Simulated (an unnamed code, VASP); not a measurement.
Two plane-wave programs on Ge

INCAR

```
ALGO     = Normal         # electronic algorithm
EDIFF    = 1E-6           # SCF threshold, eV
EDIFFG   = -0.01          # ionic threshold
ENCUT    = 600            # plane-wave cutoff, eV
GGA      = PS             # functional
IBRION   = 2              # ionic algorithm
ISIF     = 3              # what is computed and relaxed
ISMEAR   = 1              # smearing method
LASPH    = T              # aspherical terms in the spheres
LCHARG   = F              # write CHGCAR
LREAL    = F              # projectors in reciprocal space
LWAVE    = F              # write WAVECAR
NELM     = 100            # most SCF steps
NSW      = 80             # ionic steps
PREC     = Accurate       # precision mode
SIGMA    = 0.1            # smearing width, eV
```

Contents of KPOINTS:

```
k-points
0
Gamma
  12 12 12
```

Contents of POSCAR:

```
Ge
1.0
   -2.5744900000      2.5744900000      1.3974130000
    2.5744900000     -2.5744900000      1.3974130000
    2.5744900000      2.5744900000     -1.3974130000
Ge
2
Direct
    0.2500000000      0.7500000000      0.5000000000
    0.5000000000      0.5000000000      0.0000000000
```

Input for the unnamed code:

```yaml
crystal:
  lattice:
    - [-2.57449, 2.57449, 1.397413]
    - [2.57449, -2.57449, 1.397413]
    - [2.57449, 2.57449, -1.397413]
  atoms:
    - { symbol: Ge, position: [0.25, 0.75, 0.5] }
    - { symbol: Ge, position: [0.5, 0.5, 0.0] }
basis:
  ecutwfc: 600.0
kpoints:
  mp_grid:
    grid: [12, 12, 12]
hamiltonian:
  xc: pbesol
  dispersion: none
scf:
  occupations:
    method: cold
    width: 0.1
relax:
  f_tol: 0.01
  cell: {}
```

Alike in both runs: task relaxation of cell and atoms; functional PBEsol; k mesh 12 × 12 × 12; no spin polarisation.

|  | VASP | unnamed code |
| --- | --- | --- |
| version | VASP 6.6.1 | unnamed code |
| potentials or method | VASP PAW PBE potentials, release 64 (Ge_d), cutoff 600 eV | plane waves, PAW |
| occupations | methfessel-paxton of order 1, width 0.1 eV | cold, width 0.1 eV |
| valence electrons in the cell | 28 | 28 |

VASP gave:

| Property | Result |
| --- | --- |
| relaxed volume (Å³/atom) | 18.32 |
| relaxed length of the cell vector where the two differ most in proportion (Å) | 3.878 |

Which values does the unnamed code return?

Relaxed volume (Å³/atom): 18.34; relaxed length of the cell vector where the two differ most in proportion (Å): 3.880.

VASP's potentials were made for PBE, not for PBEsol.

Cost of the runs:

- unnamed code: 35 s of wall time on 1 thread of an Arm Neoverse V1.

Each run was timed once on a host shared with other jobs, which can slow it. The unnamed code's time covers its whole relaxation, of 5 steps. The unnamed code was a development build.
